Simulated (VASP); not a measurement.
# WS2 in VASP: single point with LDA

Aim: the single point of WS2 with LDA.

Everything below comes from runs of VASP 6.6.1. Logs are shortened: lines on timing, memory, paths and dates and some standing lists are left out, and cuts for length are marked.

## (1) The cell of the first run

The cell holds a slab with vacuum, 6 atoms: a = 3.183 Å, b = 3.183 Å, c = 23.669 Å, α = 90.00°, β = 90.00°, γ = 120.00°.

## (2) Single point, LDA

File INCAR:

```
SYSTEM = WS2
ALGO     = Normal         ! electronic algorithm
EDIFF    = 1E-6           ! SCF threshold, eV
ENCUT    = 500            ! plane-wave cutoff, eV
GGA      = CA             ! functional
GGA_COMPAT= .False.      
ISIF     = 2              ! what is computed and relaxed
ISMEAR   = 1              ! smearing method
LASPH    = .True.         ! aspherical terms in the spheres
LCHARG   = .False.        ! write CHGCAR
LREAL    = .False.        ! projectors in reciprocal space
LWAVE    = .False.        ! write WAVECAR
NBANDS   = 35             ! bands
NELM     = 120            ! most SCF steps
PREC     = Accurate       ! precision mode
SIGMA    = 0.1            ! smearing width, eV
```

File KPOINTS:

```
k-points
0
Gamma
  8 8 1
  0 0 0
```

File POSCAR:

```
WS2
1.0
    3.1832085600      0.0000000000      0.0000000000
   -1.5916042800      2.7567394800      0.0000000000
    0.0000000000      0.0000000000     23.6687632500
W S
2 4
Direct
    0.3333333333      0.6666666667      0.6373175400
    0.6666666667      0.3333333333      0.3626824600
    0.3333333333      0.6666666667      0.2968161100
    0.6666666667      0.3333333333      0.5714418300
    0.3333333333      0.6666666667      0.4285581700
    0.6666666667      0.3333333333      0.7031838900
```

Potentials or basis: VASP PAW LDA potentials, release 64 (W_sv, S).

On the command line:

```console
$ cat potpaw_LDA.64/W_sv/POTCAR potpaw_LDA.64/S/POTCAR > POTCAR
$ mpirun -np 1 vasp_std > vasp.out
```

OUTCAR:

```text
SYSTEM = WS2
   EDIFF = 1E-6
   ENCUT = 500
   GGA = CA
   ISIF = 2
   ISMEAR = 1
   LASPH = .True.
   LREAL = .False.
   NELM = 120
   PREC = Accurate

 ion  position               nearest neighbor table
   1  0.333  0.667  0.637-   6 2.41   6 2.41   6 2.41   4 2.41   4 2.41   4 2.41
   2  0.667  0.333  0.363-   3 2.41   3 2.41   3 2.41   5 2.41   5 2.41   5 2.41
   3  0.333  0.667  0.297-   2 2.41   2 2.41   2 2.41
   4  0.667  0.333  0.571-   1 2.41   1 2.41   1 2.41
   5  0.333  0.667  0.429-   2 2.41   2 2.41   2 2.41
   6  0.667  0.333  0.703-   1 2.41   1 2.41   1 2.41

  LATTYP: Found a hexagonal cell.
 ALAT       =     3.1832085600
 C/A-ratio  =     7.4355050270

  Lattice vectors:

 A1 = (   3.1832085600,   0.0000000000,   0.0000000000)
 A2 = (  -1.5916042800,   2.7567394800,   0.0000000000)
 A3 = (   0.0000000000,   0.0000000000,  23.6687632500)

Analysis of symmetry for initial positions (statically):
=====================================================================
 Subroutine PRICEL returns:
 Original cell was already a primitive cell.

 Routine SETGRP: Setting up the symmetry group for a
 hexagonal supercell.

 Subroutine GETGRP returns: Found 12 space group operations
 (whereof 12 operations were pure point group operations)
 out of a pool of 24 trial point group operations.

The static configuration has the point symmetry D_3d.

Analysis of symmetry for dynamics (positions and initial velocities):
=====================================================================
 Subroutine PRICEL returns:
 Original cell was already a primitive cell.

 Routine SETGRP: Setting up the symmetry group for a
 hexagonal supercell.

 Subroutine GETGRP returns: Found 12 space group operations
 (whereof 12 operations were pure point group operations)
 out of a pool of 24 trial point group operations.

The dynamic configuration has the point symmetry D_3d.

 Subroutine INISYM returns: Found 12 space group operations
 (whereof 12 operations are pure point group operations),
 and found     1 'primitive' translations

----------------------------------------------------------------------------------------

                                     Primitive cell

  volume of cell :     207.6999

  direct lattice vectors                    reciprocal lattice vectors
     3.183208560  0.000000000  0.000000000     0.314148439  0.181373686  0.000000000
    -1.591604280  2.756739480  0.000000000     0.000000000  0.362747371  0.000000000
     0.000000000  0.000000000 23.668763250     0.000000000  0.000000000  0.042249778

  length of vectors
     3.183208560  3.183208561 23.668763250     0.362747372  0.362747371  0.042249778

  position of ions in fractional coordinates (direct lattice)
     0.333333333  0.666666667  0.637317540
     0.666666667  0.333333333  0.362682460
     0.333333333  0.666666667  0.296816110
     0.666666667  0.333333333  0.571441830
     0.333333333  0.666666667  0.428558170
     0.666666667  0.333333333  0.703183890

  ion indices of the primitive-cell ions
   primitive index   ion index
                 1           1
                 2           2
                 3           3
                 4           4
                 5           5
                 6           6

----------------------------------------------------------------------------------------

 KPOINTS: k-points

Automatic generation of k-mesh.
 Grid dimensions read from file:
 generate k-points for:    8    8    1

 Generating k-lattice:

  Cartesian coordinates                     Fractional coordinates (reciprocal lattice)
     0.039268555  0.022671711  0.000000000     0.125000000  0.000000000  0.000000000
     0.000000000  0.045343421  0.000000000     0.000000000  0.125000000  0.000000000
     0.000000000  0.000000000  0.042249778     0.000000000  0.000000000  1.000000000

  Length of vectors
     0.045343421  0.045343421  0.042249778

  Shift w.r.t. Gamma in fractional coordinates (k-lattice)
     0.000000000  0.000000000  0.000000000

 Subroutine IBZKPT returns following result:
 ===========================================

 Found     10 irreducible k-points:

 Following reciprocal coordinates:
            Coordinates               Weight
  0.000000  0.000000  0.000000      1.000000
  0.125000 -0.000000  0.000000      6.000000
  0.250000 -0.000000  0.000000      6.000000
  0.375000 -0.000000  0.000000      6.000000
  0.500000 -0.000000  0.000000      3.000000
  0.125000  0.125000  0.000000      6.000000
  0.250000  0.125000  0.000000     12.000000
  0.375000  0.125000  0.000000     12.000000
  0.250000  0.250000  0.000000      6.000000
  0.375000  0.250000  0.000000      6.000000
   k-points           NKPTS =     10   k-points in BZ     NKDIM =     10   number of bands    NBANDS=     35
   number of dos      NEDOS =    301   number of ions     NIONS =      6
   total plane-waves  NPLWV = 103680
   dimension x,y,z NGX =    24 NGY =   24 NGZ =  180
   dimension x,y,z NGXF=    48 NGYF=   48 NGZF=  360
   ions per type =               2   4
   NGX,Y,Z   is equivalent  to a cutoff of  12.53, 12.53, 12.64 a.u.
   NGXF,Y,Z  is equivalent  to a cutoff of  25.07, 25.07, 25.29 a.u.
 SYSTEM =  WS2
   PREC   = accura    normal or accurate (medium, high low for compatibility)
   ISTART =      0    job   : 0-new  1-cont  2-samecut
   ICHARG =      2    charge: 1-file 2-atom 10-const
   ISPIN  =      1    spin polarized calculation?
   LNONCOLLINEAR =      F non collinear calculations
   LSORBIT =      F    spin-orbit coupling
   LASPH  =      T    aspherical Exc in radial PAW
   ENCUT  =  500.0 eV  36.75 Ry    6.06 a.u.   5.80  5.80 43.15*2*pi/ulx,y,z
   NELM   =    120;   NELMIN=  2; NELMDL= -5     # of ELM steps
   EDIFF  = 0.1E-05   stopping-criterion for ELM
   LREAL  =      F    real-space projection
   EDIFFG = 0.1E-04   stopping-criterion for IOM
   NSW    =      0    number of steps for IOM
   IBRION =     -1    ionic relax: 0-MD 1-quasi-New 2-CG
   NFREE  =      0    steps in history (QN), initial steepest desc. (CG)
   ISIF   =      2    stress and relaxation
   ISYM   =      2    0-nonsym 1-usesym 2-fastsym
   POTIM  = 0.5000    time-step for ionic-motion
   TEBEG  =    0.0;   TEEND  =   0.0 temperature during run
   PSTRESS=    0.0 pullay stress
   NELECT =      52.0000    total number of electrons
   NUPDOWN=      -1.0000    fix difference up-down
   EMIN   =  10.00;   EMAX   =-10.00  energy-range for DOS
   EFERMI =   0.00;   METHOD = LEGACY
   ISMEAR =     1;   SIGMA  =   0.10  broadening in eV -4-tet -1-fermi 0-gaus
   EFERMI_NEDOS =   21; number of points for ismear=-14 and -15
   IALGO  =     38    algorithm
   IMIX   =      4    mixing-type and parameters
     AMIX     =   0.40;   BMIX     =  1.00
     AMIX_MAG =   1.60;   BMIX_MAG =  1.00
  volume/ion in A,a.u.               =      34.62       233.60
  Fermi-wavevector in a.u.,A,eV,Ry     =   1.031804  1.949827 14.485024  1.064619
  Thomas-Fermi vector in A             =   2.165970
   LORBIT       =      0    0 simple, 1 ext, 2 COOP (PROOUT), +10 PAW based schemes
   GGA     = CA    functional components
   LHFCALC =     F    Hartree Fock is set to
   AEXX    =    0.0000 exact exchange contribution
   IVDW    =     0    specifies the selected vdW correction
   LEPSILON=     F    determine dielectric tensor
   LRPA    =     F    only Hartree local field effects (RPA)
 non-spin polarized calculation
 Methfessel and Paxton  Order N= 1 SIGMA  =   0.10
  energy-cutoff  :      500.00
  volume of cell :      207.70
 maximum number of plane-waves:      5296
 NGX is ok and might be reduce to    24

 number of electron      52.0000000 magnetization

 Free energy of the ion-electron system (eV)
  ---------------------------------------------------
  ext. energy  EPLUGINS =         0.00000000
  ---------------------------------------------------
  free energy    TOTEN  =       -52.31949612 eV

  energy without entropy =      -52.31958674  energy(sigma->0) =      -52.31952633

 E-fermi :   0.9195     XC(G=0):  -6.2875

 val. band max:        0.8353627784   @ k =   0.0000   0.0000   0.0000
 cond. band min:       2.5056942465   @ k =   0.2500   0.1250   0.0000
 fundamental gap:      1.6703314680
 Fermi energy:         0.9195496957

 k-point     1 :       0.0000    0.0000    0.0000
  band No.  band energies     occupation
      1     -73.0343      2.00000
      2     -73.0343      2.00000
      3     -37.5427      2.00000
      4     -37.5427      2.00000
      5     -37.3835      2.00000
      6     -37.3835      2.00000
[... 27 lines left out ...]
     34       3.6258      0.00000
     35       5.5777      0.00000

 k-point     2 :       0.1250   -0.0000    0.0000
  band No.  band energies     occupation
      1     -73.0318      2.00000
      2     -73.0318      2.00000
      3     -37.5336      2.00000
      4     -37.5336      2.00000
      5     -37.4345      2.00000
      6     -37.4345      2.00000
[... 27 lines left out ...]
     34       3.8587      0.00000
     35       6.2364      0.00000

 k-point     3 :       0.2500   -0.0000    0.0000
  band No.  band energies     occupation
      1     -73.0257      2.00000
      2     -73.0257      2.00000
      3     -37.5557      2.00000
      4     -37.5557      2.00000
      5     -37.5114      2.00000
      6     -37.5114      2.00000
[... 27 lines left out ...]
     34       4.6653      0.00000
     35       7.0620      0.00000
[... 191 lines left out ...]
 k-point     9 :       0.2500    0.2500    0.0000
  band No.  band energies     occupation
      1     -73.0170      2.00000
      2     -73.0170      2.00000
      3     -37.6605      2.00000
      4     -37.6605      2.00000
      5     -37.5284      2.00000
      6     -37.5284      2.00000
[... 27 lines left out ...]
     34       5.7590      0.00000
     35       7.2942      0.00000

 k-point    10 :       0.3750    0.2500    0.0000
  band No.  band energies     occupation
      1     -73.0152      2.00000
      2     -73.0152      2.00000
      3     -37.6643      2.00000
      4     -37.6643      2.00000
      5     -37.5677      2.00000
      6     -37.5677      2.00000
[... 27 lines left out ...]
     34       5.8964      0.00000
     35       6.7510      0.00000

------------------------ aborting loop because EDIFF is reached ----------------------------------------

  FORCE on cell =-STRESS in cart. coord.  units (eV):
  Direction    XX          YY          ZZ          XY          YZ          ZX
  --------------------------------------------------------------------------------------
  -------------------------------------------------------------------------------------
  Total       -4.2169731     -4.2169731     -2.4943792      0.0000000      0.0000000      0.0000000
  in kB      -32.5293233    -32.5293233    -19.2414000      0.0000000      0.0000000      0.0000000
  external PRESSURE =     -28.1000155 kB  Pullay stress =       0.0000000 kB

 VOLUME and BASIS-vectors are now :
 -----------------------------------------------------------------------------
  energy-cutoff  :      500.00
  volume of cell :      207.70
      direct lattice vectors                 reciprocal lattice vectors
     3.183208560  0.000000000  0.000000000     0.314148439  0.181373686  0.000000000
    -1.591604280  2.756739480  0.000000000     0.000000000  0.362747371  0.000000000
     0.000000000  0.000000000 23.668763250     0.000000000  0.000000000  0.042249778

 POSITION                                       TOTAL-FORCE (eV/Angst)
 -----------------------------------------------------------------------------------
     -0.00000      1.83783     15.08452        -0.000000     -0.000000      0.004557
      1.59160      0.91891      8.58425         0.000000      0.000000     -0.004557
     -0.00000      1.83783      7.02527         0.000000     -0.000000      0.346780
      1.59160      0.91891     13.52532         0.000000     -0.000000      0.258543
     -0.00000      1.83783     10.14344         0.000000      0.000000     -0.258543
      1.59160      0.91891     16.64349        -0.000000     -0.000000     -0.346780
 -----------------------------------------------------------------------------------
    total drift:                                0.000000     -0.000000      0.000000

  FREE ENERGIE OF THE ION-ELECTRON SYSTEM (eV)
  ---------------------------------------------------
  free  energy   TOTEN  =       -52.3194961225 eV

  energy  without entropy=      -52.3195867426  energy(sigma->0) =      -52.31952633
```

It took 80 s on 1 thread of Intel Xeon (Emerald Rapids), shared host; peak memory 0.27 GiB.

Results:

```
Free energy            : -52.3195 eV
Largest force          : 0.347 eV/Å
Band gap on the k mesh : 1.67 eV (least direct gap 2.21 eV)
```

Forces on the atoms (eV/Å):
```
W    0.000  0.000  0.005
W    0.000  0.000 -0.005
S    0.000  0.000  0.347
S    0.000  0.000  0.259
S    0.000  0.000 -0.259
S    0.000  0.000 -0.347
```

Levels at points of the mesh, in eV from the valence-band top:
```csv
k point,band 24,band 25,band 26,band 27,band 28,band 29
"(0.00, 0.00, 0.00)",-1.96,-0.51,0.00,2.56,2.56,2.57
"(0.50, 0.00, 0.00)",-1.54,-1.24,-1.20,2.48,2.49,2.90
```

Caveat: there is no dipole correction, which matters where the two faces differ; spin-orbit coupling is left out, which moves the levels of the heavy elements.
